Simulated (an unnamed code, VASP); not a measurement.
InAs: VASP beside the unnamed code

The input INCAR:

```
  ALGO = Normal
  DIPOL = 0.5 0.5 0.500
  EDIFF = 1E-6
  ENCUT = 400
  GGA = PE
  GGA_COMPAT = False
  IDIPOL = 3
  ISIF = 2
  ISMEAR = 0
  IVDW = 12
  LASPH = True
  LCHARG = True
  LDIPOL = True
  LELF = True
  LREAL = False
  LVACPOTAV = True
  LVHAR = True
  LWAVE = False
  NBANDS = 16
  NELM = 120
  NELMDL = -8
  PREC = Accurate
  SIGMA = 0.01
```

The input KPOINTS:

```
k-points
0
Gamma
  9 9 1
```

The input POSCAR:

```
InAs
1.0
    4.3970000000      0.0000000000      0.0000000000
   -2.1985000000      3.8079137004      0.0000000000
    0.0000000000      0.0000000000     28.0000000000
In As
1 1
Direct
    0.3333333333      0.6666666667      0.5179285714
    0.6666666667      0.3333333333      0.4820714286
```

Input for the unnamed code:

```yaml
crystal:
  lattice:
    - [4.397, 0.0, 0.0]
    - [-2.1985, 3.8079137004, 0.0]
    - [0.0, 0.0, 28.0]
  atoms:
    - { symbol: In, position: [0.3333333333, 0.6666666667, 0.5179285714] }
    - { symbol: As, position: [0.6666666667, 0.3333333333, 0.4820714286] }
  periodic: [true, true, false]
basis:
  ecutwfc: 420
kpoints:
  mp_grid: { grid: [9, 9, 1] }
hamiltonian:
  xc: pbe
  pseudopotentials: { kind: paw, paw: { folder: soft_1 } }
  dispersion: d3bj
scf:
  occupations: { method: gaussian, width: 0.01 }
output:
  forces: true
  stress: true
  eigenvalues: true
```

Alike in both runs: task single point; functional PBE; dispersion D3(BJ); k mesh 9 × 9 × 1; occupations gaussian, width 0.01 eV; no spin polarisation.

|  | VASP | unnamed code |
| --- | --- | --- |
| version | VASP 6.6.1 | unnamed code |
| potentials or method | VASP PAW PBE potentials, release 64 (In_d, As), cutoff 400 eV | scalar-relativistic, plane waves, PAW |
| valence electrons in the cell | 18 | 28 |

```tsv
	VASP	unnamed code	unnamed code less VASP
gap on the k mesh at the Fermi level (eV)	0.86	0.87	+0.010
least direct gap on the mesh (eV)	0.87	0.87	+0.006
rms of the force components (eV/Å)	0.661	0.662	+0.0014
```

Atom by atom the forces differ by 0.001 eV/Å (rms over components). VASP's potentials hold 18 valence electrons a cell and the unnamed code's 28, so a difference there can come from the potentials and not from the codes.

Run times:

- unnamed code: 11 s of wall time on 1 thread of an Intel Xeon Platinum 8488C (Sapphire Rapids), started by `dft run input.yaml --threads 1 --pin off --max-ram 3072MiB --backend cpu --events-out ev --progress --plain --runs-dir out`.

Each time is that of a single run on a shared host, so it is rough. A time includes anything else that the run computed. The unnamed code was a development build. These times show the scale of the cost.
